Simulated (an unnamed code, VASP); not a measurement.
Ta in VASP and in the unnamed code

```
CELL_PARAMETERS angstrom
-1.51918 1.51918 1.78338
1.51918 -1.51918 1.78338
1.51918 1.51918 -1.78338
ATOMIC_POSITIONS crystal
Ta 0.00000 0.00000 0.00000
```

Change from the starting cell: strain -0.080 along x and y, +0.080 along z, atoms carried along.

Alike in both runs: task single point; functional PBEsol; k mesh 20 × 20 × 20; occupations gaussian, width 0.15 eV; no spin polarisation.

|  | VASP | unnamed code |
| --- | --- | --- |
| version | VASP 6.6.1 | unnamed code |
| potentials or method | VASP PAW PBE potentials, release 64 (Ta_pv) | scalar-relativistic, plane waves, PAW |
| plane-wave cutoff (eV) | 520 | 420 |
| valence electrons in the cell | 11 | 13 |

|  | VASP | unnamed code | unnamed code less VASP |
| --- | --- | --- | --- |
| gap on the k mesh at the Fermi level (eV) | none | none | - |
| pressure (GPa) | 19.5 | 19.1 | -0.39 |
| traceless stress, the component that is largest in VASP (GPa) | -13.23 | -13.25 | -0.022 |

VASP's potentials were made for PBE, not for PBEsol. A gap of «none» marks a metal or a gap that the smearing closes. VASP's potentials hold 11 valence electrons a cell and the unnamed code's 13, so a difference there can come from the potentials and not from the codes.

Spin-orbit coupling is off throughout.

Time and hardware:

- unnamed code: 12 s of wall time on 1 thread of an Intel Xeon at 2.5 GHz (Skylake/Cascade Lake), started by `dft run input.yaml --threads 1 --pin off --max-ram 2560MiB --backend cpu --events-out ev --progress --plain --runs-dir out`.

Each time is that of a single run on a host shared with other jobs, which can slow it. A run may also have computed things that aren't shown. The unnamed code was a development build.
